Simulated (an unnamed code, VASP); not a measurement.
# One calculation of P, two programs

```xyz
4
Lattice="3.3394 0.0000 0.0000 -1.6697 2.8920 0.0000 0.0000 0.0000 6.2112" Properties=species:S:1:pos:R:3 pbc="T T T"
P     0.0000    0.0000    0.0000
P     0.0000    0.0000    3.1056
P     0.0000    1.9280    4.6584
P     1.6697    0.9640    1.5528
```

Alike in both runs: functional r2SCAN; k mesh 15 × 15 × 8; occupations gaussian, width 0.1 eV; no spin polarisation.

The unnamed code relaxed the structure, and its values are those at the end. VASP's run is a single point on that final structure, the one shown.

```csv
,VASP,unnamed code
version,VASP 6.6.1,unnamed code
potentials or method,"VASP PAW PBE potentials, release 64 (P)","scalar-relativistic, plane waves, PAW"
plane-wave cutoff (eV),520,500
valence electrons in the cell,20,20
```

```tsv
	VASP	unnamed code	unnamed code less VASP
gap on the k mesh at the Fermi level (eV)	none	none	-
pressure (GPa)	-0.3	0.0	+0.33
```

VASP's potentials were made for PBE, not for r2SCAN. A gap of «none» marks a metal or a gap that the smearing closes. With one functional, cell and mesh, what is left measures potentials, basis and numerics.
